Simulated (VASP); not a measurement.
Input of a VASP 6.6.1 run:

File INCAR:

```
ALGO     = Normal         # electronic algorithm
EDIFF    = 1E-6           # SCF threshold, eV
ENCUT    = 520            # plane-wave cutoff, eV
GGA      = CA             # functional
ISIF     = 2              # what is computed and relaxed
ISMEAR   = -1             # smearing method
LASPH    = True           # aspherical terms in the spheres
LCHARG   = False          # write CHGCAR
LREAL    = False          # projectors in reciprocal space
LWAVE    = False          # write WAVECAR
NBANDS   = 16             # bands
NELM     = 80             # most SCF steps
PREC     = Accurate       # precision mode
SIGMA    = 0.1            # smearing width, eV
```

KPOINTS

```
k-points
0
Gamma
  9 9 11
```

File POSCAR:

```
Se
1.0
    4.5909765525      0.0000000000      0.0000000000
   -2.2954882763      3.9759023227      0.0000000000
    0.0000000000      0.0000000000      3.0632067436
Se
3
Direct
    1.0000000000      0.0000000000      0.0000000000
    0.3333333333      0.6666666667      0.5000000000
    0.6666666667      0.3333333333      0.5000000000
```

Potentials or basis: VASP PAW LDA potentials, release 64 (Se).

Launch:

```bash
$ cat potpaw_LDA.64/Se/POTCAR > POTCAR
$ mpirun -np 1 vasp_std > vasp.out
```

What does it give for the pressure?

4.0 GPa.

Estimate the band gap on the k mesh.

zero (bands 9 and 10 overlap by 4.73 eV).

Stress tensor (GPa, compression positive):
```
4.05 0.00 0.00
0.00 4.05 0.00
0.00 0.00 3.92
```

Caveat: the cell stands under pressure.

The LDA single point behind this (3 atoms in its input) needed 32 s (wall time) on one MPI rank of AMD EPYC 9R45 (Zen 5). The host was shared with other jobs, which can slow a run.
